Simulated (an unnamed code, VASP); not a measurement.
## Two plane-wave programs on Bi2Te2Pb5S6

POSCAR

```
Bi2Te2Pb5S6
1.0
    4.2428200417      0.0000000000      0.0000000000
   -2.1214100209      3.6743899398      0.0000000000
    0.0000000000      0.0000000000     27.3112300000
Bi Te Pb S
2 2 5 6
Direct
    0.0000000000      0.0000000000      0.1218554466
    0.0000000000      0.0000000000      0.8781445534
    0.3333333333      0.6666666667      0.9440630937
    0.6666666667      0.3333333333      0.0559369063
    0.3333333333      0.6666666667      0.7513153965
    0.6666666667      0.3333333333      0.2486846035
    0.3333333333      0.6666666667      0.3743776452
    0.6666666667      0.3333333333      0.6256223548
    0.0000000000      0.0000000000      0.5000000000
    0.3333333333      0.6666666667      0.1862787360
    0.6666666667      0.3333333333      0.8137212640
    0.0000000000      0.0000000000      0.3116603477
    0.0000000000      0.0000000000      0.6883396523
    0.3333333333      0.6666666667      0.5627854936
    0.6666666667      0.3333333333      0.4372145064
```

The input INCAR.step1:

```
  PREC = Accurate
  ENCUT = 520
  ISMEAR = -1
  SIGMA = 0.02
  LREAL = Auto
  LASPH = T
  NELM = 80
  NBANDS = 87
  GGA = PE
  ALGO = Normal
  EDIFF = 1E-4
  LWAVE = T
  LCHARG = F
```

Contents of INCAR.step2:

```
  PREC = Accurate
  ENCUT = 520
  EDIFF = 1E-8
  ISMEAR = -1
  SIGMA = 0.02
  LREAL = Auto
  LASPH = T
  NELM = 80
  ALGO = Normal
  ISIF = 2
  LWAVE = F
  LCHARG = F
  METAGGA = R2SCAN
  LMIXTAU = T
  LEFG = T
  NBANDS = 87
  ISTART = 1
```

Contents of KPOINTS:

```
Automatic mesh
0
Gamma
  8 8 1
```

Input for the unnamed code:

```yaml
crystal:
  lattice:
    - [4.2428200417, 0.0, 0.0]
    - [-2.1214100209, 3.6743899398, 0.0]
    - [0.0, 0.0, 27.31123]
  atoms:
    - { symbol: Bi, position: [0.0, 0.0, 0.1218554466] }
    - { symbol: Bi, position: [0.0, 0.0, 0.8781445534] }
    - { symbol: Te, position: [0.3333333333, 0.6666666667, 0.9440630937] }
    - { symbol: Te, position: [0.6666666667, 0.3333333333, 0.0559369063] }
    - { symbol: Pb, position: [0.3333333333, 0.6666666667, 0.7513153965] }
    - { symbol: Pb, position: [0.6666666667, 0.3333333333, 0.2486846035] }
    - { symbol: Pb, position: [0.3333333333, 0.6666666667, 0.3743776452] }
    - { symbol: Pb, position: [0.6666666667, 0.3333333333, 0.6256223548] }
    - { symbol: Pb, position: [0.0, 0.0, 0.5] }
    - { symbol: S, position: [0.3333333333, 0.6666666667, 0.186278736] }
    - { symbol: S, position: [0.6666666667, 0.3333333333, 0.813721264] }
    - { symbol: S, position: [0.0, 0.0, 0.3116603477] }
    - { symbol: S, position: [0.0, 0.0, 0.6883396523] }
    - { symbol: S, position: [0.3333333333, 0.6666666667, 0.5627854936] }
    - { symbol: S, position: [0.6666666667, 0.3333333333, 0.4372145064] }
kpoints:
  mp_grid: { grid: [8, 8, 1] }
scf:
  occupations: { method: fermi_dirac, width: 0.02 }
hamiltonian:
  xc: r2scan
  pseudopotentials: { kind: paw }
output:
  forces: true
  stress: true
  populations: true
  efg:
    quadrupole_moments_barn: { Bi: -0.516, S: -0.0694 }
    contact_densities: true
```

Alike in both runs: task electric field gradients; functional r2SCAN; k mesh 8 × 8 × 1; occupations fermi-dirac, width 0.02 eV; no spin polarisation.

|  | VASP | unnamed code |
| --- | --- | --- |
| version | VASP 6.6.1 | unnamed code |
| potentials or method | VASP PAW PBE potentials, release 64 (Bi_d, Te, Pb_d, S) | plane-wave PAW, scalar-relativistic |
| plane-wave cutoff (eV) | 520 | 500 |
| valence electrons in the cell | 148 | 168 |

|  | VASP | unnamed code | unnamed code less VASP |
| --- | --- | --- | --- |
| gap on the k mesh at the Fermi level (eV) | 0.97 | 0.98 | +0.005 |
| pressure (GPa) | 0.1 | 0.1 | +0.03 |
| rms of the force components (eV/Å) | 0.053 | 0.056 | +0.0026 |
| size of Vzz on the site where it differs most (V/Å²) | 0.8 | 4.0 | +3.24 |

VASP's potentials were made for PBE, not for r2SCAN. Atom by atom the forces differ by 0.003 eV/Å (rms over components). VASP's potentials hold 148 valence electrons a cell and the unnamed code's 168, so a difference there can come from the potentials and not from the codes.

Spin-orbit coupling is off throughout.

Time and hardware:

|  | unnamed code | VASP |
| --- | --- | --- |
| wall time | 181 s | not given |
| run on | 1 thread | 1 core |
| processor | Arm Neoverse N1 | Intel Xeon 6975P-C (Granite Rapids) |
| launch command | `dft run input.yaml --threads 1 --pin off --max-ram 3072MiB --backend cpu --events-out ev --progress --plain --runs-dir out` | `mpirun -np 1 vasp_std > vasp.out` |

Each run was timed once on a host shared with other jobs, which can slow it. A run may also have computed things that aren't shown. The unnamed code was a development build.
